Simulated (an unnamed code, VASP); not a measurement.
## MgO: VASP beside the unnamed code

The input INCAR:

```
SYSTEM = MgO
ALGO = Normal
EDIFF = 1E-7
ENCUT = 520
GGA = PS
ISIF = 2
ISMEAR = 0
LASPH = .True.
LCHARG = .False.
LREAL = .False.
LWAVE = .False.
NBANDS = 36
NELM = 60
PREC = Accurate
SIGMA = 0.05
```

Contents of KPOINTS:

```
k-points
0
Gamma
  9 9 2
  0 0 0
```

The input POSCAR:

```
MgO
1.0
    2.1351500000     -2.1351500000      0.0000000000
    2.1351500000      0.0000000000     -2.1351500000
    9.2523166667      8.5406000000      7.8288833333
Mg O
6 6
Direct
    0.6666666667      0.6527777778      0.0416666667
    0.0000000000     -0.2916666667      0.8750000000
    0.3333333333      0.2638888889      0.2083333333
    0.6666666667      0.4861111111      0.5416666667
    0.0000000000     -0.1250000000      0.3750000000
    0.3333333333      0.0972222222      0.7083333333
    0.6666666667      0.5694444444      0.2916666667
    0.0000000000     -0.0416666667      0.1250000000
    0.3333333333      0.1805555556      0.4583333333
    0.6666666667      0.4027777778      0.7916666667
    1.0000000000      0.7916666667      0.6250000000
    0.3333333333      0.0138888889      0.9583333333
```

Input for the unnamed code:

```yaml
crystal:
  lattice:
    - [2.13515, -2.13515, 0.0]
    - [2.13515, 0.0, -2.13515]
    - [9.2523166667, 8.5406, 7.8288833333]
  atoms:
    - { symbol: Mg, position: [0.6666666667, 0.6527777778, 0.0416666667] }
    - { symbol: Mg, position: [0.0, -0.2916666667, 0.875] }
    - { symbol: Mg, position: [0.3333333333, 0.2638888889, 0.2083333333] }
    - { symbol: Mg, position: [0.6666666667, 0.4861111111, 0.5416666667] }
    - { symbol: Mg, position: [0.0, -0.125, 0.375] }
    - { symbol: Mg, position: [0.3333333333, 0.0972222222, 0.7083333333] }
    - { symbol: O, position: [0.6666666667, 0.5694444444, 0.2916666667] }
    - { symbol: O, position: [0.0, -0.0416666667, 0.125] }
    - { symbol: O, position: [0.3333333333, 0.1805555556, 0.4583333333] }
    - { symbol: O, position: [0.6666666667, 0.4027777778, 0.7916666667] }
    - { symbol: O, position: [1.0, 0.7916666667, 0.625] }
    - { symbol: O, position: [0.3333333333, 0.0138888889, 0.9583333333] }
basis:
  ecutwfc: 420
kpoints:
  mp_grid: { grid: [9, 9, 2] }
hamiltonian:
  xc: pbesol
scf:
  occupations: { method: gaussian, width: 0.05 }
output:
  forces: true
  stress: true
  eigenvalues: true
```

Alike in both runs: task single point; functional PBEsol; k mesh 9 × 9 × 2; occupations gaussian, width 0.05 eV; no spin polarisation.

```csv
,VASP,unnamed code
version,VASP 6.6.1,unnamed code
potentials or method,"VASP PAW PBE potentials, release 64 (Mg, O)","scalar-relativistic, plane waves, PAW"
plane-wave cutoff (eV),520,420
valence electrons in the cell,48,96
```

VASP gave:

| Property | Result |
| --- | --- |
| gap on the k mesh at the Fermi level (eV) | 3.92 |
| least direct gap on the mesh (eV) | 3.92 |
| pressure (GPa) | 1.1 |
| traceless stress, the component that is largest in VASP (GPa) | 9.13 |
| rms of the force components (eV/Å) | 2.261 |

Task: Which values does the unnamed code return?

Result: gap on the k mesh at the Fermi level (eV): 3.91; least direct gap on the mesh (eV): 3.91; pressure (GPa): 1.3; traceless stress, the component that is largest in VASP (GPa): 8.76; rms of the force components (eV/Å): 2.169.

VASP's potentials were made for PBE, not for PBEsol. Atom by atom the forces differ by 0.092 eV/Å (rms over components). VASP's potentials hold 48 valence electrons a cell and the unnamed code's 96, so a difference there can come from the potentials and not from the codes.

How long it took:

|  | VASP | unnamed code |
| --- | --- | --- |
| wall time | not given | 21 s |
| run on | 1 core | 2 threads |
| processor | Intel Xeon 8259CL | Intel Xeon Platinum 8259CL (Skylake/Cascade Lake) |
| launch command | `mpirun -np 1 vasp_std > vasp.out` | `dft run input.yaml --threads 2 --pin off --max-ram 5120MiB --backend cpu --events-out ev --progress --plain --runs-dir out` |

Each time is that of a single run on a shared host, so it is rough. A run may also have computed things that aren't shown. The unnamed code was a development build.
